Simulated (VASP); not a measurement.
# SiO2 (P4_2/mnm) in VASP: notebook

SiO2 is run at these levels: PBE; tasks: single point, relaxation of cell and atoms.

Program: VASP 6.6.1. These are calculated values, not measurements. Logs are shortened: lines on timing, memory, paths and dates and some standing lists are left out, and cuts for length are marked.

### Step 1. The cell of the first run

It takes space group P4_2/mnm (No. 136, tetragonal). The conventional cell has a = 4.236 Å, b = 4.236 Å, c = 2.690 Å, α = 90.00°, β = 90.00°, γ = 90.00°. Within 2.4 Å of Si (site symmetry mmm) lie 6 O at 1.77 to 1.84 Å. Within 2.4 Å of O (site symmetry m2m) lie 3 Si at 1.77 to 1.84 Å and 1 O at 2.31 Å.

### Step 2. Single point, PBE

INCAR

```
PREC = Accurate ; ENCUT = 600
EDIFF = 1E-6 ; ISMEAR = 0
SIGMA = 0.02 ; LREAL = False
LASPH = True ; NELM = 120
ALGO = Normal ; ISIF = 2
LWAVE = False ; LCHARG = True
GGA = PE ; LELF = True
LVHAR = True ; NBANDS = 25
GGA_COMPAT = False
```

KPOINTS

```
Automatic mesh
0
Gamma
  6 6 8
```

POSCAR

```
SiO2
1.0
    4.2358786568      0.0000000000      0.0000000000
    0.0000000000      4.2358786568      0.0000000000
    0.0000000000      0.0000000000      2.6897034265
Si O
2 4
Direct
    0.0000000000      0.0000000000      0.0000000000
    0.5000000000      0.5000000000      0.5000000000
    0.3069935182      0.3069935182      0.0000000000
    0.6930064818      0.6930064818      0.0000000000
    0.1930064818      0.8069935182      0.5000000000
    0.8069935182      0.1930064818      0.5000000000
```

Potentials or basis: VASP PAW PBE potentials, release 64 (Si, O).

Run with:

```bash
$ cat potpaw_PBE.64/Si/POTCAR potpaw_PBE.64/O/POTCAR > POTCAR
$ mpirun -np 1 vasp_std > vasp.out
```

OUTCAR:

```text
PREC = Accurate
   ENCUT = 600
   EDIFF = 1E-6
   ISMEAR = 0
   LREAL = False
   LASPH = True
   NELM = 120
   ISIF = 2
   GGA = PE

 ion  position               nearest neighbor table
   1  0.000  0.000  0.000-   5 1.77   6 1.77   5 1.77   6 1.77   3 1.84   4 1.84
   2  0.500  0.500  0.500-   3 1.77   4 1.77   3 1.77   4 1.77   5 1.84   6 1.84
   3  0.307  0.307  0.000-   2 1.77   2 1.77   1 1.84
   4  0.693  0.693  0.000-   2 1.77   2 1.77   1 1.84
   5  0.193  0.807  0.500-   1 1.77   1 1.77   2 1.84
   6  0.807  0.193  0.500-   1 1.77   1 1.77   2 1.84

  LATTYP: Found a simple tetragonal cell.
 ALAT       =     4.2358786568
 C/A-ratio  =     0.6349812269

  Lattice vectors:

 A1 = (   4.2358786568,   0.0000000000,   0.0000000000)
 A2 = (   0.0000000000,   4.2358786568,   0.0000000000)
 A3 = (   0.0000000000,   0.0000000000,   2.6897034265)

Analysis of symmetry for initial positions (statically):
=====================================================================
 Subroutine PRICEL returns:
 Original cell was already a primitive cell.

 Routine SETGRP: Setting up the symmetry group for a
 simple tetragonal supercell.

 Subroutine GETGRP returns: Found 16 space group operations
 (whereof  8 operations were pure point group operations)
 out of a pool of 16 trial point group operations.

The static configuration has the point symmetry D_2h.
 The point group associated with its full space group is D_4h.

Analysis of symmetry for dynamics (positions and initial velocities):
=====================================================================
 Subroutine PRICEL returns:
 Original cell was already a primitive cell.

 Routine SETGRP: Setting up the symmetry group for a
 simple tetragonal supercell.

 Subroutine GETGRP returns: Found 16 space group operations
 (whereof  8 operations were pure point group operations)
 out of a pool of 16 trial point group operations.

The dynamic configuration has the point symmetry D_2h.
 The point group associated with its full space group is D_4h.

 Subroutine INISYM returns: Found 16 space group operations
 (whereof  8 operations are pure point group operations),
 and found     1 'primitive' translations

----------------------------------------------------------------------------------------

                                     Primitive cell

  volume of cell :      48.2605

  direct lattice vectors                    reciprocal lattice vectors
     4.235878657  0.000000000  0.000000000     0.236078528  0.000000000  0.000000000
     0.000000000  4.235878657  0.000000000     0.000000000  0.236078528  0.000000000
     0.000000000  0.000000000  2.689703426     0.000000000  0.000000000  0.371788202

  length of vectors
     4.235878657  4.235878657  2.689703426     0.236078528  0.236078528  0.371788202

  position of ions in fractional coordinates (direct lattice)
     0.000000000  0.000000000  0.000000000
     0.500000000  0.500000000  0.500000000
     0.306993518  0.306993518  0.000000000
     0.693006482  0.693006482  0.000000000
     0.193006482  0.806993518  0.500000000
     0.806993518  0.193006482  0.500000000

  ion indices of the primitive-cell ions
   primitive index   ion index
                 1           1
                 2           2
                 3           3
                 4           4
                 5           5
                 6           6

----------------------------------------------------------------------------------------

 KPOINTS: Automatic mesh

Automatic generation of k-mesh.
 Grid dimensions read from file:
 generate k-points for:    6    6    8

 Generating k-lattice:

  Cartesian coordinates                     Fractional coordinates (reciprocal lattice)
     0.039346421  0.000000000  0.000000000     0.166666667  0.000000000  0.000000000
     0.000000000  0.039346421  0.000000000     0.000000000  0.166666667  0.000000000
     0.000000000  0.000000000  0.046473525     0.000000000  0.000000000  0.125000000

  Length of vectors
     0.039346421  0.039346421  0.046473525

  Shift w.r.t. Gamma in fractional coordinates (k-lattice)
     0.000000000  0.000000000  0.000000000

 Subroutine IBZKPT returns following result:
 ===========================================

 Found     50 irreducible k-points:

 Following reciprocal coordinates:
            Coordinates               Weight
  0.000000  0.000000  0.000000      1.000000
  0.166667  0.000000  0.000000      4.000000
  0.333333  0.000000  0.000000      4.000000
  0.500000  0.000000  0.000000      2.000000
  0.166667  0.166667  0.000000      4.000000
  0.333333  0.166667  0.000000      8.000000
[... 16 lines left out ...]
  0.333333  0.000000  0.250000      8.000000
  0.500000  0.000000  0.250000      4.000000
 [... further k-points ...]
   k-points           NKPTS =     50   k-points in BZ     NKDIM =     50   number of bands    NBANDS=     25
   number of dos      NEDOS =    301   number of ions     NIONS =      6
   total plane-waves  NPLWV =  31104
   dimension x,y,z NGX =    36 NGY =   36 NGZ =   24
   dimension x,y,z NGXF=    72 NGYF=   72 NGZF=   48
   ions per type =               2   4
   NGX,Y,Z   is equivalent  to a cutoff of  14.13, 14.13, 14.83 a.u.
   NGXF,Y,Z  is equivalent  to a cutoff of  28.26, 28.26, 29.67 a.u.
 SYSTEM =  unknown system
   PREC   = accura    normal or accurate (medium, high low for compatibility)
   ISTART =      0    job   : 0-new  1-cont  2-samecut
   ICHARG =      2    charge: 1-file 2-atom 10-const
   ISPIN  =      1    spin polarized calculation?
   LNONCOLLINEAR =      F non collinear calculations
   LSORBIT =      F    spin-orbit coupling
   LASPH  =      T    aspherical Exc in radial PAW
   ENCUT  =  600.0 eV  44.10 Ry    6.64 a.u.   8.46  8.46  5.37*2*pi/ulx,y,z
   NELM   =    120;   NELMIN=  2; NELMDL= -5     # of ELM steps
   EDIFF  = 0.1E-05   stopping-criterion for ELM
   LREAL  =      F    real-space projection
   EDIFFG = 0.1E-04   stopping-criterion for IOM
   NSW    =      0    number of steps for IOM
   IBRION =     -1    ionic relax: 0-MD 1-quasi-New 2-CG
   NFREE  =      0    steps in history (QN), initial steepest desc. (CG)
   ISIF   =      2    stress and relaxation
   ISYM   =      2    0-nonsym 1-usesym 2-fastsym
   POTIM  = 0.5000    time-step for ionic-motion
   TEBEG  =    0.0;   TEEND  =   0.0 temperature during run
   PSTRESS=    0.0 pullay stress
   NELECT =      32.0000    total number of electrons
   NUPDOWN=      -1.0000    fix difference up-down
   EMIN   =  10.00;   EMAX   =-10.00  energy-range for DOS
   EFERMI =   0.00;   METHOD = LEGACY
   ISMEAR =     0;   SIGMA  =   0.02  broadening in eV -4-tet -1-fermi 0-gaus
   EFERMI_NEDOS =   21; number of points for ismear=-14 and -15
   IALGO  =     38    algorithm
   IMIX   =      4    mixing-type and parameters
     AMIX     =   0.40;   BMIX     =  1.00
     AMIX_MAG =   1.60;   BMIX_MAG =  1.00
  volume/ion in A,a.u.               =       8.04        54.28
  Fermi-wavevector in a.u.,A,eV,Ry     =   1.427560  2.697697 27.727685  2.037927
  Thomas-Fermi vector in A             =   2.547716
   LORBIT       =      0    0 simple, 1 ext, 2 COOP (PROOUT), +10 PAW based schemes
   GGA     = PE    functional components
   LHFCALC =     F    Hartree Fock is set to
   AEXX    =    0.0000 exact exchange contribution
   IVDW    =     0    specifies the selected vdW correction
   LEPSILON=     F    determine dielectric tensor
   LRPA    =     F    only Hartree local field effects (RPA)
 non-spin polarized calculation
 Gauss-broadening in eV      SIGMA  =   0.02
  energy-cutoff  :      600.00
  volume of cell :       48.26
 maximum number of plane-waves:      1634
 NGX is ok and might be reduce to    36
   NGX = 17   NGY = 17   NGZ = 11

 number of electron      32.0000007 magnetization

 Free energy of the ion-electron system (eV)
  ---------------------------------------------------
  ext. energy  EPLUGINS =         0.00000000
  ---------------------------------------------------
  free energy    TOTEN  =       -46.33090135 eV

  energy without entropy =      -46.33090135  energy(sigma->0) =      -46.33090135

 E-fermi :   7.8887     XC(G=0): -12.0814

 val. band max:        7.7332545234   @ k =   0.0000   0.0000   0.0000
 cond. band min:      12.7672693128   @ k =   0.0000   0.0000   0.0000
 fundamental gap:      5.0340147894
 Fermi energy:         7.8886746721

 k-point     1 :       0.0000    0.0000    0.0000
  band No.  band energies     occupation
      1     -14.4805      2.00000
      2     -11.0193      2.00000
      3     -11.0193      2.00000
      4     -10.8629      2.00000
      5      -2.8737      2.00000
      6       1.4985      2.00000
[... 17 lines left out ...]
     24      21.4259      0.00000
     25      23.0793      0.00000

 k-point     2 :       0.1667    0.0000    0.0000
  band No.  band energies     occupation
      1     -14.3421      2.00000
      2     -11.6678      2.00000
      3     -10.9514      2.00000
      4     -10.5004      2.00000
      5      -2.6794      2.00000
      6       0.7622      2.00000
[... 17 lines left out ...]
     24      20.9263      0.00000
     25      22.9548      0.00000

 k-point     3 :       0.3333    0.0000    0.0000
  band No.  band energies     occupation
      1     -13.9379      2.00000
      2     -12.5075      2.00000
      3     -10.7701      2.00000
      4     -10.4051      2.00000
      5      -2.1444      2.00000
      6      -0.3425      2.00000
[... 17 lines left out ...]
     24      21.2750      0.00000
     25      22.4749      0.00000

 k-point     4 :       0.5000    0.0000    0.0000
  band No.  band energies     occupation
      1     -13.3033      2.00000
      2     -13.3033      2.00000
      3     -10.5465      2.00000
      4     -10.5465      2.00000
      5      -1.3457      2.00000
      6      -1.3457      2.00000
[... 17 lines left out ...]
     24      21.0549      0.00000
     25      22.3261      0.00000
[... 477 lines left out ...]
 k-point    22 :       0.1667    0.0000    0.2500
  band No.  band energies     occupation
      1     -13.5797      2.00000
      2     -11.3075      2.00000
      3     -10.6162      2.00000
      4     -10.4357      2.00000
      5      -2.3812      2.00000
      6       0.6744      2.00000
[... 17 lines left out ...]
     24      21.1616      0.00000
     25      21.7402      0.00000

 k-point    23 :       0.3333    0.0000    0.2500
  band No.  band energies     occupation
      1     -13.2162      2.00000
      2     -11.9793      2.00000
      3     -10.5118      2.00000
      4     -10.3451      2.00000
      5      -1.6886      2.00000
      6       0.1301      2.00000
[... 17 lines left out ...]
     24      20.4519      0.00000
     25      21.3662      0.00000

 k-point    24 :       0.5000    0.0000    0.2500
  band No.  band energies     occupation
      1     -12.6565      2.00000
      2     -12.6565      2.00000
      3     -10.3967      2.00000
      4     -10.3967      2.00000
      5      -0.7668      2.00000
      6      -0.7668      2.00000
[... 17 lines left out ...]
     24      20.5092      0.00000
     25      21.2839      0.00000

 [... further k-points ...]
[... 5 lines left out ...]
  --------------------------------------------------------------------------------------
  -------------------------------------------------------------------------------------
  Total       -0.1104398     -0.1104398      0.1063762      0.0000000      0.0000000      0.0000000
  in kB       -3.6664411     -3.6664411      3.5315375      0.0000000      0.0000000      0.0000000
  external PRESSURE =      -1.2671149 kB  Pullay stress =       0.0000000 kB

 VOLUME and BASIS-vectors are now :
 -----------------------------------------------------------------------------
  energy-cutoff  :      600.00
  volume of cell :       48.26
      direct lattice vectors                 reciprocal lattice vectors
     4.235878657  0.000000000  0.000000000     0.236078528  0.000000000  0.000000000
     0.000000000  4.235878657  0.000000000     0.000000000  0.236078528  0.000000000
     0.000000000  0.000000000  2.689703426     0.000000000  0.000000000  0.371788202

 POSITION                                       TOTAL-FORCE (eV/Angst)
 -----------------------------------------------------------------------------------
      0.00000      0.00000      0.00000         0.000000     -0.000000      0.000000
      2.11794      2.11794      1.34485         0.000000     -0.000000      0.000000
      1.30039      1.30039      0.00000        -0.014670     -0.014670     -0.000000
      2.93549      2.93549      0.00000         0.014670      0.014670      0.000000
      0.81755      3.41833      1.34485         0.014670     -0.014670      0.000000
      3.41833      0.81755      1.34485        -0.014670      0.014670      0.000000
 -----------------------------------------------------------------------------------
    total drift:                                0.000000      0.000000      0.000000

  FREE ENERGIE OF THE ION-ELECTRON SYSTEM (eV)
  ---------------------------------------------------
  free  energy   TOTEN  =       -46.3309013467 eV

  energy  without entropy=      -46.3309013467  energy(sigma->0) =      -46.33090135
```

Run time: 43 s. Hardware: 1 thread of Intel Xeon 8259CL, shared host; peak memory 0.2 GiB.

What came out:

| Quantity | Value |
| --- | --- |
| Free energy | -46.3309 eV |
| Pressure | -0.1 GPa |
| Largest force | 0.021 eV/Å |
| Band gap on the k mesh | 5.03 eV |

Forces on the atoms (eV/Å):
```
Si   0.000  0.000  0.000
Si   0.000  0.000  0.000
O   -0.015 -0.015  0.000
O    0.015  0.015  0.000
O    0.015 -0.015  0.000
O   -0.015  0.015  0.000
```

A k mesh can miss the band edges.

### Step 3. Relaxation of cell and atoms, PBE

INCAR

```
PREC = Accurate ; ENCUT = 600
EDIFF = 1E-7 ; ISMEAR = 0
SIGMA = 0.02 ; LREAL = F
LASPH = T ; NELM = 120
ALGO = Normal ; ISIF = 3
LWAVE = F ; LCHARG = F
GGA = PE ; IBRION = 2
NSW = 100 ; EDIFFG = -0.002
GGA_COMPAT = F ; NELMIN = 4
```

KPOINTS is that of step 2.

POSCAR

```
SiO2
1.0
    4.2309944861      0.0000000000      0.0000000000
    0.0000000000      4.2309944861      0.0000000000
    0.0000000000      0.0000000000      2.6919924602
Si O
2 4
Direct
    0.0000000000      0.0000000000      0.0000000000
    0.5000000000      0.5000000000      0.5000000000
    0.3066743340      0.3066743340      0.0000000000
    0.6933256660      0.6933256660      0.0000000000
    0.1933256660      0.8066743340      0.5000000000
    0.8066743340      0.1933256660      0.5000000000
```

Potentials or basis: VASP PAW PBE potentials, release 64 (Si, O).

Run with:

```bash
$ cat potpaw_PBE.64/Si/POTCAR potpaw_PBE.64/O/POTCAR > POTCAR
$ mpirun -np 1 vasp_std > vasp.out
```

It took 60 s on 1 thread of Intel Xeon 8259CL, shared host; peak memory 0.2 GiB.

Results (log left out):

- Free energy: -46.3309 eV
- Relaxed volume: 8.03 Å³/atom
- Relaxed cell: a = 4.231 Å, b = 4.231 Å, c = 2.693 Å, α = 90.00°, β = 90.00°, γ = 90.00°
- Space group after relaxing (to 0.1 Å): P4_2/mnm (No. 136)
- Energy gained by relaxing: 0.0 meV/atom
- Ionic steps: 3
- Pressure after relaxing: 0.0 GPa
- Band gap on the k mesh: 5.04 eV

Final structure:
```
CELL_PARAMETERS angstrom
4.23081 0.00000 0.00000
0.00000 4.23081 0.00000
0.00000 0.00000 2.69269
ATOMIC_POSITIONS crystal
Si 0.00000 0.00000 0.00000
Si 0.50000 0.50000 0.50000
O 0.30674 0.30674 0.00000
O 0.69326 0.69326 0.00000
O 0.19326 0.80674 0.50000
O 0.80674 0.19326 0.50000
```

Levels at points of the mesh, in eV from the valence-band top:
```csv
k point,band 14,band 15,band 16,band 17,band 18,band 19
"(0.00, 0.00, 0.00)",-0.85,-0.85,0.00,5.04,6.59,8.27
"(0.50, 0.00, 0.00)",-2.62,-1.04,-1.04,7.30,7.30,8.87
"(0.50, 0.50, 0.00)",-2.55,-2.17,-2.17,7.02,7.02,9.77
"(0.00, 0.00, 0.50)",-2.89,-2.57,-2.57,8.65,8.65,12.25
"(0.50, 0.00, 0.50)",-2.21,-1.67,-1.67,8.44,8.44,9.46
"(0.50, 0.50, 0.50)",-1.72,-1.47,-1.47,6.81,6.81,10.72
```
